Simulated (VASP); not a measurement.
# MgO (P6_3mc) in VASP: single point with HSE06

Aim: the single point of MgO with HSE06.

All numbers are computed with VASP 6.6.1; they aren't measurements. Logs are shortened: lines on timing, memory, paths and dates and some standing lists are left out, and cuts for length are marked.

## Step 1: The cell of the first run

The structure is hexagonal, space group P6_3mc (No. 186). The conventional cell has a = 3.288 Å, b = 3.288 Å, c = 5.259 Å, α = 90.00°, β = 90.00°, γ = 120.00°. Within 2.6 Å of Mg (site symmetry 3m) lie 4 O at 2.00 to 2.02 Å. O (site symmetry 3m) has 4 Mg at 2.00 to 2.02 Å within 2.6 Å.

## Step 2: Single point, HSE06 (uniaxial z strain +4.5%)

POSCAR reads:

```
MgO
1.0
    3.2882172536      0.0000000000      0.0000000000
   -1.6441086268      2.8476796748      0.0000000000
    0.0000000000      0.0000000000      5.2594023038
Mg O
2 2
Direct
    0.3333333333      0.6666666667     -0.0041119520
    0.6666666667      0.3333333333      0.4958880480
    0.3333333333      0.6666666667      0.3791119520
    0.6666666667      0.3333333333      0.8791119520
```

INCAR.step1 reads:

```
PREC = Accurate
ENCUT = 520
EDIFF = 1E-5
ISMEAR = 0
SIGMA = 0.01
LREAL = False
LASPH = True
NELM = 100
ALGO = Normal
ISIF = 2
LWAVE = True
LCHARG = False
NBANDS = 16
GGA = PE
```

INCAR.step2 reads:

```
PREC = Accurate
ENCUT = 520
EDIFF = 1E-6
ISMEAR = 0
SIGMA = 0.01
LREAL = False
LASPH = True
NELM = 100
ALGO = Normal
ISIF = 2
LWAVE = False
LCHARG = False
GGA = PE
LHFCALC = True
HFSCREEN = 0.2079
PRECFOCK = Normal
NBANDS = 16
ISTART = 1
```

KPOINTS reads:

```
regular mesh
0
Gamma
  6 6 4
```

Potentials or basis: VASP PAW PBE potentials, release 64 (Mg, O).

Command:

```console
cat potpaw_PBE.64/Mg/POTCAR potpaw_PBE.64/O/POTCAR > POTCAR
cp INCAR.step1 INCAR
mpirun -np 1 vasp_std > vasp.out
cp INCAR.step2 INCAR
mpirun -np 1 vasp_std > vasp.out
```

OUTCAR:

```text
PREC = Accurate
   ENCUT = 520
   EDIFF = 1E-6
   ISMEAR = 0
   LREAL = False
   LASPH = True
   NELM = 100
   ISIF = 2
   GGA = PE
   LHFCALC = True
   HFSCREEN = 0.2079
   PRECFOCK = Normal
   ISTART = 1

 ion  position               nearest neighbor table
   1  0.333  0.667  0.996-   4 2.00   4 2.00   4 2.00   3 2.02   2 3.24   2 3.24   2 3.24   2 3.24
                             2 3.24   2 3.24
   2  0.667  0.333  0.496-   3 2.00   3 2.00   3 2.00   4 2.02   1 3.24   1 3.24   1 3.24   1 3.24
                             1 3.24   1 3.24
   3  0.333  0.667  0.379-   2 2.00   2 2.00   2 2.00   1 2.02
   4  0.667  0.333  0.879-   1 2.00   1 2.00   1 2.00   2 2.02

  LATTYP: Found a hexagonal cell.
 ALAT       =     3.2882172536
 C/A-ratio  =     1.5994692255

  Lattice vectors:

 A1 = (   3.2882172536,   0.0000000000,   0.0000000000)
 A2 = (  -1.6441086268,   2.8476796748,   0.0000000000)
 A3 = (   0.0000000000,   0.0000000000,   5.2594023038)

Analysis of symmetry for initial positions (statically):
=====================================================================
 Subroutine PRICEL returns:
 Original cell was already a primitive cell.

 Routine SETGRP: Setting up the symmetry group for a
 hexagonal supercell.

 Subroutine GETGRP returns: Found 12 space group operations
 (whereof  6 operations were pure point group operations)
 out of a pool of 24 trial point group operations.

The static configuration has the point symmetry C_3v.
 The point group associated with its full space group is C_6v.

Analysis of symmetry for dynamics (positions and initial velocities):
=====================================================================
 Subroutine PRICEL returns:
 Original cell was already a primitive cell.

 Routine SETGRP: Setting up the symmetry group for a
 hexagonal supercell.

 Subroutine GETGRP returns: Found 12 space group operations
 (whereof  6 operations were pure point group operations)
 out of a pool of 24 trial point group operations.

The dynamic configuration has the point symmetry C_3v.
 The point group associated with its full space group is C_6v.

 Subroutine INISYM returns: Found 12 space group operations
 (whereof  6 operations are pure point group operations),
 and found     1 'primitive' translations

----------------------------------------------------------------------------------------

                                     Primitive cell

  volume of cell :      49.2479

  direct lattice vectors                    reciprocal lattice vectors
     3.288217254  0.000000000  0.000000000     0.304116159  0.175581546  0.000000000
    -1.644108627  2.847679675  0.000000000     0.000000000  0.351163092  0.000000000
     0.000000000  0.000000000  5.259402304     0.000000000  0.000000000  0.190135674

  length of vectors
     3.288217254  3.288217254  5.259402304     0.351163092  0.351163092  0.190135674

  position of ions in fractional coordinates (direct lattice)
     0.333333333  0.666666667  0.995888048
     0.666666667  0.333333333  0.495888048
     0.333333333  0.666666667  0.379111952
     0.666666667  0.333333333  0.879111952

  ion indices of the primitive-cell ions
   primitive index   ion index
                 1           1
                 2           2
                 3           3
                 4           4

----------------------------------------------------------------------------------------

 KPOINTS: regular mesh

Automatic generation of k-mesh.
 Grid dimensions read from file:
 generate k-points for:    6    6    4

 Generating k-lattice:

  Cartesian coordinates                     Fractional coordinates (reciprocal lattice)
     0.050686026  0.029263591  0.000000000     0.166666667 -0.000000000  0.000000000
     0.000000000  0.058527182  0.000000000     0.000000000  0.166666667  0.000000000
     0.000000000  0.000000000  0.047533918     0.000000000  0.000000000  0.250000000

  Length of vectors
     0.058527182  0.058527182  0.047533918

  Shift w.r.t. Gamma in fractional coordinates (k-lattice)
     0.000000000  0.000000000  0.000000000

 Subroutine IBZKPT returns following result:
 ===========================================

 Found     21 irreducible k-points:

 Following reciprocal coordinates:
            Coordinates               Weight
  0.000000  0.000000  0.000000      1.000000
  0.166667  0.000000  0.000000      6.000000
  0.333333  0.000000  0.000000      6.000000
  0.500000  0.000000  0.000000      3.000000
  0.166667  0.166667  0.000000      6.000000
  0.333333  0.166667  0.000000     12.000000
[... 13 lines left out ...]
  0.333333  0.166667  0.500000     12.000000
  0.333333  0.333333  0.500000      2.000000
   k-points           NKPTS =     21   k-points in BZ     NKDIM =    144   number of bands    NBANDS=     16
   number of dos      NEDOS =    301   number of ions     NIONS =      4
   total plane-waves  NPLWV =  23040
   dimension x,y,z NGX =    24 NGY =   24 NGZ =   40
   dimension x,y,z NGXF=    48 NGYF=   48 NGZF=   80
   ions per type =               2   2
   NGX,Y,Z   is equivalent  to a cutoff of  12.13, 12.13, 12.64 a.u.
   NGXF,Y,Z  is equivalent  to a cutoff of  24.27, 24.27, 25.29 a.u.
 SYSTEM =  unknown system
   PREC   = accura    normal or accurate (medium, high low for compatibility)
   ISTART =      1    job   : 0-new  1-cont  2-samecut
   ICHARG =      0    charge: 1-file 2-atom 10-const
   ISPIN  =      1    spin polarized calculation?
   LNONCOLLINEAR =      F non collinear calculations
   LSORBIT =      F    spin-orbit coupling
   LASPH  =      T    aspherical Exc in radial PAW
   ENCUT  =  520.0 eV  38.22 Ry    6.18 a.u.   6.11  6.11  9.78*2*pi/ulx,y,z
   NELM   =    100;   NELMIN=  2; NELMDL=  0     # of ELM steps
   EDIFF  = 0.1E-05   stopping-criterion for ELM
   LREAL  =      F    real-space projection
   EDIFFG = 0.1E-04   stopping-criterion for IOM
   NSW    =      0    number of steps for IOM
   IBRION =     -1    ionic relax: 0-MD 1-quasi-New 2-CG
   NFREE  =      0    steps in history (QN), initial steepest desc. (CG)
   ISIF   =      2    stress and relaxation
   ISYM   =      3    0-nonsym 1-usesym 2-fastsym
   POTIM  = 0.5000    time-step for ionic-motion
   TEBEG  =    0.0;   TEEND  =   0.0 temperature during run
   PSTRESS=    0.0 pullay stress
   NELECT =      16.0000    total number of electrons
   NUPDOWN=      -1.0000    fix difference up-down
   EMIN   =  10.00;   EMAX   =-10.00  energy-range for DOS
   EFERMI =   0.00;   METHOD = LEGACY
   ISMEAR =     0;   SIGMA  =   0.01  broadening in eV -4-tet -1-fermi 0-gaus
   EFERMI_NEDOS =   21; number of points for ismear=-14 and -15
   IALGO  =     38    algorithm
   IMIX   =      1    mixing-type and parameters
     AMIX     =   0.40;   BMIX     =  1.00
     AMIX_MAG =   1.60;   BMIX_MAG =  1.00
  volume/ion in A,a.u.               =      12.31        83.09
  Fermi-wavevector in a.u.,A,eV,Ry     =   1.125431  2.126756 17.233066  1.266595
  Thomas-Fermi vector in A             =   2.262108
   LORBIT       =      0    0 simple, 1 ext, 2 COOP (PROOUT), +10 PAW based schemes
   GGA     = PE    functional components
   LHFCALC =     T    Hartree Fock is set to
   PRECFOCK=normal    Normal, Fast or Accurate (Low or Medium for compatibility)
   ENCUT4O =  -1.0   cutoff for four orbital integrals eV
   NKREDX  =     1    reduce k-point grid by
   NKREDY  =     1    reduce k-point grid by
   NKREDZ  =     1    reduce k-point grid by
   AEXX    =    0.2500 exact exchange contribution
   HFSCREEN=    0.2079 screening length (either q_TF or 0.3 A-1)
   HFSCREENC=   0.2079 screening length for correlation (either q_TF or 0.3 A-1)
   ENCUTFOCK=  -1.0 apply spherical cutoff to Coloumb kernel
   IVDW    =     0    specifies the selected vdW correction
   LEPSILON=     F    determine dielectric tensor
   LRPA    =     F    only Hartree local field effects (RPA)
 non-spin polarized calculation
 Gauss-broadening in eV      SIGMA  =   0.01
  energy-cutoff  :      520.00
  volume of cell :       49.25
 maximum number of plane-waves:      1347
  NGX = 20; NGY = 20; NGZ = 30

 number of electron      16.0000010 magnetization

 Free energy of the ion-electron system (eV)
  ---------------------------------------------------
  ext. energy  EPLUGINS =         0.00000000
  ---------------------------------------------------
  free energy    TOTEN  =       -27.99110891 eV

  energy without entropy =      -27.99110891  energy(sigma->0) =      -27.99110891

 E-fermi :  -0.4580     XC(G=0):  -7.8863

 val. band max:       -0.5122273354   @ k =   0.0000   0.0000   0.0000
 cond. band min:       4.5123262714   @ k =   0.0000   0.0000   0.0000
 fundamental gap:      5.0245536069
 Fermi energy:        -0.4580102492

 k-point     1 :       0.0000    0.0000    0.0000
  band No.  band energies     occupation
      1     -17.9186      2.00000
      2     -17.2313      2.00000
      3      -3.7421      2.00000
      4      -0.9385      2.00000
      5      -0.9385      2.00000
      6      -0.6654      2.00000
[... 8 lines left out ...]
     15      18.1341      0.00000
     16      18.1341      0.00000

 k-point     2 :       0.1667    0.0000    0.0000
  band No.  band energies     occupation
      1     -17.7833      2.00000
      2     -17.1751      2.00000
      3      -3.4538      2.00000
      4      -1.6669      2.00000
      5      -1.3577      2.00000
      6      -1.1071      2.00000
[... 8 lines left out ...]
     15      16.9887      0.00000
     16      17.4764      0.00000

 k-point     3 :       0.3333    0.0000    0.0000
  band No.  band energies     occupation
      1     -17.4772      2.00000
      2     -17.0828      2.00000
      3      -2.9464      2.00000
      4      -2.7135      2.00000
      5      -2.2726      2.00000
      6      -1.3811      2.00000
[... 8 lines left out ...]
     15      15.9410      0.00000
     16      17.3827      0.00000
[... 305 lines left out ...]
 k-point    20 :       0.3333    0.1667    0.5000
  band No.  band energies     occupation
      1     -17.1736      2.00000
      2     -17.1736      2.00000
      3      -3.2396      2.00000
      4      -3.2396      2.00000
      5      -1.7649      2.00000
      6      -1.7649      2.00000
[... 8 lines left out ...]
     15      16.6325      0.00000
     16      16.6325      0.00000

 k-point    21 :       0.3333    0.3333    0.5000
  band No.  band energies     occupation
      1     -17.1203      2.00000
      2     -17.1203      2.00000
      3      -2.9168      2.00000
      4      -2.9168      2.00000
      5      -2.4604      2.00000
      6      -2.4604      2.00000
[... 8 lines left out ...]
     15      16.9845      0.00000
     16      16.9845      0.00000

------------------------ aborting loop because EDIFF is reached ----------------------------------------

  FORCE on cell =-STRESS in cart. coord.  units (eV):
  Direction    XX          YY          ZZ          XY          YZ          ZX
  --------------------------------------------------------------------------------------
  -------------------------------------------------------------------------------------
  Total       -1.1719859     -1.1719859     -1.9942775      0.0000000      0.0000000      0.0000000
  in kB      -38.1280802    -38.1280802    -64.8795981      0.0000000      0.0000000      0.0000000
  external PRESSURE =     -47.0452528 kB  Pullay stress =       0.0000000 kB

 VOLUME and BASIS-vectors are now :
 -----------------------------------------------------------------------------
  energy-cutoff  :      520.00
  volume of cell :       49.25
      direct lattice vectors                 reciprocal lattice vectors
     3.288217254  0.000000000  0.000000000     0.304116159  0.175581546  0.000000000
    -1.644108627  2.847679675  0.000000000     0.000000000  0.351163092  0.000000000
     0.000000000  0.000000000  5.259402304     0.000000000  0.000000000  0.190135674

 POSITION                                       TOTAL-FORCE (eV/Angst)
 -----------------------------------------------------------------------------------
     -0.00000      1.89845      5.23778         0.000000     -0.000000      0.001507
      1.64411      0.94923      2.60807        -0.000000      0.000000      0.001507
     -0.00000      1.89845      1.99390         0.000000      0.000000     -0.001507
      1.64411      0.94923      4.62360        -0.000000     -0.000000     -0.001507
 -----------------------------------------------------------------------------------
    total drift:                                0.000000     -0.000000      0.000484

  FREE ENERGIE OF THE ION-ELECTRON SYSTEM (eV)
  ---------------------------------------------------
  free  energy   TOTEN  =       -27.9911089054 eV

  energy  without entropy=      -27.9911089054  energy(sigma->0) =      -27.99110891
```

Wall time 21 min (1 thread of Intel Xeon Platinum 8488C (Sapphire Rapids), shared host); peak memory 0.28 GiB.

What came out:

| Item | Value |
| --- | --- |
| Free energy | -27.9911 eV |
| Pressure | -4.7 GPa |
| Band gap on the k mesh | 5.02 eV |

Stress tensor (GPa, compression positive):
```
-3.81  0.00  0.00
 0.00 -3.81  0.00
 0.00  0.00 -6.49
```

Levels at points of the mesh, in eV from the valence-band top:
```
           k point  band 4  band 5  band 6  band 7  band 8  band 9  band 10  band 11  band 12  band 13
(0.00, 0.00, 0.00)   -0.43   -0.43   -0.15   -0.15    0.00    5.02    10.17    11.75    16.38    16.38
(0.50, 0.00, 0.00)   -2.17   -1.61   -0.99   -0.70   -0.34    9.56     9.64    10.90    12.49    14.90
(0.00, 0.00, 0.50)   -1.93   -0.29   -0.29   -0.29   -0.29    7.49     7.49    14.58    14.58    16.86
(0.50, 0.00, 0.50)   -2.98   -0.68   -0.68   -0.66   -0.66    9.03     9.03    12.63    12.63    15.23
```

Caveat: the cell differs from its parent crystal (uniaxial z strain +4.5%); the cell stands under tension; the structure was generated, so it needn't be the stable form of MgO; the PAW data sets were made with another functional, which shifts forces and pressure a little.
